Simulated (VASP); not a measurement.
# Mg (P6_3/mmc) in VASP: single point with PBEsol+D3(BJ)

Aim: the single point of Mg with PBEsol+D3(BJ).

All numbers are computed with VASP 6.6.1; they aren't measurements. Logs are shortened: lines on timing, memory, paths and dates and some standing lists are left out, and cuts for length are marked.

### Step 1. The cell of the first run

It takes space group P6_3/mmc (No. 194, hexagonal). The conventional cell has a = 3.209 Å, b = 3.209 Å, c = 5.210 Å, α = 90.00°, β = 90.00°, γ = 120.00°. Within 4.2 Å of Mg (site symmetry -6m2) lie 12 Mg at 3.20 to 3.21 Å.

### Step 2. Single point, PBEsol+D3(BJ)

Input file INCAR:

```
PREC = Accurate
ENCUT = 600
EDIFF = 1E-6
ISMEAR = -1
SIGMA = 0.02
LREAL = F
LASPH = T
NELM = 120
ALGO = Normal
ISIF = 2
LWAVE = F
LCHARG = F
GGA = PS
IVDW = 12
NBANDS = 9
GGA_COMPAT = F
```

Input file KPOINTS:

```
Automatic mesh
0
Gamma
  8 8 5
```

Input file POSCAR:

```
Mg
1.0
    3.2093000000      0.0000000000      0.0000000000
   -1.6046500000      2.7793353284      0.0000000000
    0.0000000000      0.0000000000      5.2103000000
Mg
2
Direct
    0.3333330000      0.6666670000      0.2500000000
    0.6666670000      0.3333330000      0.7500000000
```

Potentials or basis: VASP PAW PBE potentials, release 64 (Mg).

Started as:

```
$ cat potpaw_PBE.64/Mg/POTCAR > POTCAR
$ mpirun -np 1 vasp_std > vasp.out
```

OUTCAR:

```text
PREC = Accurate
   ENCUT = 600
   EDIFF = 1E-6
   ISMEAR = -1
   LREAL = F
   LASPH = T
   NELM = 120
   ISIF = 2
   GGA = PS
   IVDW = 12
 IVDW          = 12

 ion  position               nearest neighbor table
   1  0.333  0.667  0.250-   2 3.20   2 3.20   2 3.20   2 3.20   2 3.20   2 3.20
   2  0.667  0.333  0.750-   1 3.20   1 3.20   1 3.20   1 3.20   1 3.20   1 3.20

  LATTYP: Found a hexagonal cell.
 ALAT       =     3.2093000000
 C/A-ratio  =     1.6235004518

  Lattice vectors:

 A1 = (   3.2093000000,   0.0000000000,   0.0000000000)
 A2 = (  -1.6046500000,   2.7793353284,   0.0000000000)
 A3 = (   0.0000000000,   0.0000000000,   5.2103000000)

Analysis of symmetry for initial positions (statically):
=====================================================================
 Subroutine PRICEL returns:
 Original cell was already a primitive cell.

 Routine SETGRP: Setting up the symmetry group for a
 hexagonal supercell.

 Subroutine GETGRP returns: Found 24 space group operations
 (whereof 12 operations were pure point group operations)
 out of a pool of 24 trial point group operations.

The static configuration has the point symmetry D_3d.
 The point group associated with its full space group is D_6h.

Analysis of symmetry for dynamics (positions and initial velocities):
=====================================================================
 Subroutine PRICEL returns:
 Original cell was already a primitive cell.

 Routine SETGRP: Setting up the symmetry group for a
 hexagonal supercell.

 Subroutine GETGRP returns: Found 24 space group operations
 (whereof 12 operations were pure point group operations)
 out of a pool of 24 trial point group operations.

The dynamic configuration has the point symmetry D_3d.
 The point group associated with its full space group is D_6h.

 Subroutine INISYM returns: Found 24 space group operations
 (whereof 12 operations are pure point group operations),
 and found     1 'primitive' translations

----------------------------------------------------------------------------------------

                                     Primitive cell

  volume of cell :      46.4744

  direct lattice vectors                    reciprocal lattice vectors
     3.209300000  0.000000000  0.000000000     0.311594429  0.179899127  0.000000000
    -1.604650000  2.779335328  0.000000000     0.000000000  0.359798255  0.000000000
     0.000000000  0.000000000  5.210300000     0.000000000  0.000000000  0.191927528

  length of vectors
     3.209300000  3.209300000  5.210300000     0.359798255  0.359798255  0.191927528

  position of ions in fractional coordinates (direct lattice)
     0.333333000  0.666667000  0.250000000
     0.666667000  0.333333000  0.750000000

  ion indices of the primitive-cell ions
   primitive index   ion index
                 1           1
                 2           2

----------------------------------------------------------------------------------------

 KPOINTS: Automatic mesh

Automatic generation of k-mesh.
 Grid dimensions read from file:
 generate k-points for:    8    8    5

 Generating k-lattice:

  Cartesian coordinates                     Fractional coordinates (reciprocal lattice)
     0.038949304  0.022487391  0.000000000     0.125000000 -0.000000000  0.000000000
     0.000000000  0.044974782  0.000000000     0.000000000  0.125000000  0.000000000
     0.000000000  0.000000000  0.038385506     0.000000000  0.000000000  0.200000000

  Length of vectors
     0.044974782  0.044974782  0.038385506

  Shift w.r.t. Gamma in fractional coordinates (k-lattice)
     0.000000000  0.000000000  0.000000000

 Subroutine IBZKPT returns following result:
 ===========================================

 Found     30 irreducible k-points:

 Following reciprocal coordinates:
            Coordinates               Weight
  0.000000  0.000000  0.000000      1.000000
  0.125000  0.000000  0.000000      6.000000
  0.250000  0.000000  0.000000      6.000000
  0.375000  0.000000  0.000000      6.000000
  0.500000  0.000000  0.000000      3.000000
  0.125000  0.125000  0.000000      6.000000
[... 16 lines left out ...]
  0.250000  0.000000  0.400000     12.000000
  0.375000  0.000000  0.400000     12.000000
 [... further k-points ...]
   k-points           NKPTS =     30   k-points in BZ     NKDIM =     30   number of bands    NBANDS=      9
   number of dos      NEDOS =    301   number of ions     NIONS =      2
   total plane-waves  NPLWV =  32928
   dimension x,y,z NGX =    28 NGY =   28 NGZ =   42
   dimension x,y,z NGXF=    56 NGYF=   56 NGZF=   84
   ions per type =               2
   NGX,Y,Z   is equivalent  to a cutoff of  14.50, 14.50, 13.40 a.u.
   NGXF,Y,Z  is equivalent  to a cutoff of  29.01, 29.01, 26.80 a.u.
 SYSTEM =  unknown system
   PREC   = accura    normal or accurate (medium, high low for compatibility)
   ISTART =      0    job   : 0-new  1-cont  2-samecut
   ICHARG =      2    charge: 1-file 2-atom 10-const
   ISPIN  =      1    spin polarized calculation?
   LNONCOLLINEAR =      F non collinear calculations
   LSORBIT =      F    spin-orbit coupling
   LASPH  =      T    aspherical Exc in radial PAW
   ENCUT  =  600.0 eV  44.10 Ry    6.64 a.u.   6.41  6.41 10.41*2*pi/ulx,y,z
   NELM   =    120;   NELMIN=  2; NELMDL= -5     # of ELM steps
   EDIFF  = 0.1E-05   stopping-criterion for ELM
   LREAL  =      F    real-space projection
   EDIFFG = 0.1E-04   stopping-criterion for IOM
   NSW    =      0    number of steps for IOM
   IBRION =     -1    ionic relax: 0-MD 1-quasi-New 2-CG
   NFREE  =      0    steps in history (QN), initial steepest desc. (CG)
   ISIF   =      2    stress and relaxation
   ISYM   =      2    0-nonsym 1-usesym 2-fastsym
   POTIM  = 0.5000    time-step for ionic-motion
   TEBEG  =    0.0;   TEEND  =   0.0 temperature during run
   PSTRESS=    0.0 pullay stress
   NELECT =       4.0000    total number of electrons
   NUPDOWN=      -1.0000    fix difference up-down
   EMIN   =  10.00;   EMAX   =-10.00  energy-range for DOS
   EFERMI =   0.00;   METHOD = LEGACY
   ISMEAR =    -1;   SIGMA  =   0.02  broadening in eV -4-tet -1-fermi 0-gaus
   EFERMI_NEDOS =   21; number of points for ismear=-14 and -15
   IALGO  =     38    algorithm
   IMIX   =      4    mixing-type and parameters
     AMIX     =   0.40;   BMIX     =  1.00
     AMIX_MAG =   1.60;   BMIX_MAG =  1.00
  volume/ion in A,a.u.               =      23.24       156.81
  Fermi-wavevector in a.u.,A,eV,Ry     =   0.722809  1.365911  7.108401  0.522453
  Thomas-Fermi vector in A             =   1.812866
   LORBIT       =      0    0 simple, 1 ext, 2 COOP (PROOUT), +10 PAW based schemes
   GGA     = PS    functional components
   LHFCALC =     F    Hartree Fock is set to
   AEXX    =    0.0000 exact exchange contribution
   IVDW    =    12    specifies the selected vdW correction
   LEPSILON=     F    determine dielectric tensor
   LRPA    =     F    only Hartree local field effects (RPA)
 non-spin polarized calculation
  energy-cutoff  :      600.00
  volume of cell :       46.47
 maximum number of plane-waves:      1578
 NGX is ok and might be reduce to    28

 number of electron       4.0000000 magnetization

 Free energy of the ion-electron system (eV)
  ---------------------------------------------------
  ext. energy  EPLUGINS =         0.00000000
  ---------------------------------------------------
  free energy    TOTEN  =        -3.46883221 eV

  energy without entropy =       -3.46753222  energy(sigma->0) =       -3.46818221

 E-fermi :   2.5104     XC(G=0):  -8.4953

 val. band max:        2.4457705499   @ k =   0.5000   0.0000   0.4000
 cond. band min:       2.5138460242   @ k =   0.2500   0.2500   0.2000
 fundamental gap:      0.0680754743
 Fermi energy:         2.5103650059

 k-point     1 :       0.0000    0.0000    0.0000
  band No.  band energies     occupation
      1      -4.3473      2.00000
      2       0.8612      2.00000
      3       1.2944      2.00000
      4      13.3860      0.00000
      5      13.3860      0.00000
      6      13.4778      0.00000
      7      13.4778      0.00000
      8      14.2779      0.00000
      9      15.8527      0.00000

 k-point     2 :       0.1250    0.0000    0.0000
  band No.  band energies     occupation
      1      -4.0426      2.00000
      2       1.1402      2.00000
      3       1.5901      2.00000
      4       9.8532      0.00000
      5      11.6390      0.00000
      6      12.4071      0.00000
      7      14.5394      0.00000
      8      14.9228      0.00000
      9      15.5568      0.00000

 k-point     3 :       0.2500    0.0000    0.0000
  band No.  band energies     occupation
      1      -3.1341      2.00000
      2       1.9782      2.00000
      3       2.4439      1.93043
      4       6.3001      0.00000
      5      10.3583      0.00000
      6      10.4976      0.00000
      7      10.9776      0.00000
      8      12.6080      0.00000
      9      14.8352      0.00000

 k-point     4 :       0.3750    0.0000    0.0000
  band No.  band energies     occupation
      1      -1.6392      2.00000
      2       2.8146      0.00000
      3       3.3764      0.00000
      4       4.2464      0.00000
      5       7.8942      0.00000
      6       8.2542      0.00000
      7       9.5923      0.00000
      8      11.1461      0.00000
      9      13.9661      0.00000

 k-point     5 :       0.5000    0.0000    0.0000
  band No.  band energies     occupation
      1       0.4070      2.00000
      2       0.4117      2.00000
      3       5.1666      0.00000
      4       5.5377      0.00000
      5       5.7746      0.00000
      6       6.1959      0.00000
      7       9.3375      0.00000
      8      10.7182      0.00000
      9      13.6741      0.00000

 k-point     6 :       0.1250    0.1250    0.0000
  band No.  band energies     occupation
      1      -3.4360      2.00000
      2       1.6988      2.00000
      3       2.1678      2.00000
      4       8.0490      0.00000
      5       8.3854      0.00000
      6      12.6034      0.00000
      7      13.0678      0.00000
      8      13.3404      0.00000
      9      13.7257      0.00000
[... 169 lines left out ...]
 k-point    21 :       0.0000    0.0000    0.4000
  band No.  band energies     occupation
      1      -3.4618      2.00000
      2      -2.3662      2.00000
      3       6.0616      0.00000
      4       9.0626      0.00000
      5      14.0028      0.00000
      6      14.0028      0.00000
      7      14.0124      0.00000
      8      14.0124      0.00000
      9      15.4187      0.00000

 k-point    22 :       0.1250    0.0000    0.4000
  band No.  band energies     occupation
      1      -3.1598      2.00000
      2      -2.0677      2.00000
      3       6.3186      0.00000
      4       9.2444      0.00000
      5      10.7020      0.00000
      6      11.5282      0.00000
      7      12.3771      0.00000
      8      13.2953      0.00000
      9      13.9628      0.00000

 k-point    23 :       0.2500    0.0000    0.4000
  band No.  band energies     occupation
      1      -2.2596      2.00000
      2      -1.1782      2.00000
      3       6.6491      0.00000
      4       7.4380      0.00000
      5       8.0614      0.00000
      6      10.1252      0.00000
      7      11.1054      0.00000
      8      12.0426      0.00000
      9      12.5807      0.00000

 k-point    24 :       0.3750    0.0000    0.4000
  band No.  band energies     occupation
      1      -0.7797      2.00000
      2       0.2788      2.00000
      3       3.8919      0.00000
      4       4.9090      0.00000
      5       8.5320      0.00000
      6      10.3383      0.00000
      7      10.6868      0.00000
      8      11.2738      0.00000
      9      12.0157      0.00000

 [... further k-points ...]

------------------------ aborting loop because EDIFF is reached ----------------------------------------

 Edisp (eV)   -0.51612

 E8    (eV) :    -0.3421

  FORCE on cell =-STRESS in cart. coord.  units (eV):
  Direction    XX          YY          ZZ          XY          YZ          ZX
  --------------------------------------------------------------------------------------
  -------------------------------------------------------------------------------------
  Total      -0.89897    -0.89897    -0.78971    -0.00000    -0.00000     0.00000
  in kB     -30.99153   -30.99153   -27.22491    -0.00000    -0.00000     0.00000
  external pressure =      -29.74 kB  Pullay stress =        0.00 kB

 VOLUME and BASIS-vectors are now :
 -----------------------------------------------------------------------------
  energy-cutoff  :      600.00
  volume of cell :       46.47
      direct lattice vectors                 reciprocal lattice vectors
     3.209300000  0.000000000  0.000000000     0.311594429  0.179899127  0.000000000
    -1.604650000  2.779335328  0.000000000     0.000000000  0.359798255  0.000000000
     0.000000000  0.000000000  5.210300000     0.000000000  0.000000000  0.191927528

 POSITION                                       TOTAL-FORCE (eV/Angst)
 -----------------------------------------------------------------------------------
     -0.00000      1.85289      1.30258         0.000000     -0.000000      0.000000
      1.60465      0.92644      3.90773        -0.000000      0.000000      0.000000
 -----------------------------------------------------------------------------------
    total drift:                                0.000004     -0.000004      0.000001

  FREE ENERGIE OF THE ION-ELECTRON SYSTEM (eV)
  ---------------------------------------------------
  free  energy   TOTEN  =        -3.9849557070 eV

  energy  without entropy=       -3.9836557235  energy(sigma->0) =       -3.98430572
```

It took 13 s on 1 thread of Intel Xeon 8481C, shared host; peak memory 0.18 GiB.

Results:

- Free energy: -3.9850 eV
- Pressure: -3.0 GPa
- Band gap on the k mesh: zero (bands 2 and 3 overlap by 2.23 eV)
- Dispersion energy per atom: -0.258 eV

Caveat: three body term missing; the PAW data sets were made with another functional, which shifts forces and pressure a little.

The gap in the log of VASP goes by the Fermi energy; the results here count the filled bands.